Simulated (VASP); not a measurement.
Crystal: FeB4.

```
Fe B
1.0
     4.57860    0.00000    0.00000
     0.00000    5.29810    0.00000
     0.00000    0.00000    2.99910
Fe B
2 8
Direct
  0.00000 0.00000 0.00000
  0.50000 0.50000 0.50000
  0.24870 0.31230 0.00000
  0.75130 0.68770 0.00000
  0.74870 0.18770 0.50000
  0.25130 0.81230 0.50000
  0.34110 0.12630 0.50000
  0.65890 0.87370 0.50000
  0.84110 0.37370 0.00000
  0.15890 0.62630 0.00000
```

* Program: VASP 6.6.1
* Task: relaxation of cell and atoms
* Functional: r2SCAN
* Potentials or basis: VASP PAW PBE potentials, release 64 (Fe, B)
* Cutoff: 660 eV
* k mesh: 8 × 8 × 12
* Occupations: gaussian, width 0.1 eV
* Spin: no spin polarisation

At the start: pressure -6.5 GPa; volume 7.28 Å³/atom.

**Question.** Where does the relaxation end?

**Answer.** Over 11 steps the energy falls by 4.5 meV/atom and the volume is 7.12 Å³/atom (-2.2 %); space group Pnnm (No. 58, to 0.1 Å) before and after.

Step by step:
```csv
step,energy change (eV),largest force (eV/Å),pressure (GPa),volume (Å³)
1,0.0000,0.0804,-6.53,72.75
2,0.0024,0.1327,7.46,69.67
3,-0.0382,0.0898,0.08,71.21
4,-0.0423,0.0780,0.19,71.12
5,-0.0426,0.0964,0.23,71.09
6,-0.0442,0.0423,0.04,71.14
7,-0.0443,0.0425,0.03,71.14
8,-0.0447,0.0224,0.00,71.17
9,-0.0447,0.0278,-0.02,71.18
10,-0.0449,0.0141,-0.01,71.18
11,-0.0449,0.0026,-0.01,71.18
```

Final structure:
```
Fe B
1.0
     4.51179    0.00000    0.00000
     0.00000    5.25330    0.00000
     0.00000    0.00000    3.00301
Fe B
2 8
Cartesian
  0.0000 0.0000 0.0000
  2.2559 2.6266 1.5015
  1.1186 1.6432 0.0000
  3.3931 3.6101 0.0000
  3.3745 0.9835 1.5015
  1.1373 4.2698 1.5015
  1.5221 0.6680 1.5015
  2.9896 4.5853 1.5015
  3.7780 1.9586 0.0000
  0.7338 3.2947 0.0000
```

Caveat: the PAW data sets were made with another functional, which shifts forces and pressure a little; the run has no spin polarisation.

Run time: the r2SCAN cell relaxation behind this (10 atoms in its input) needed 40 min of wall time on 4 MPI ranks of AMD EPYC 9R45 (Zen 5). The command was `mpirun -np 4 vasp_std > vasp.out`. The host was shared with other jobs, which can slow a run.
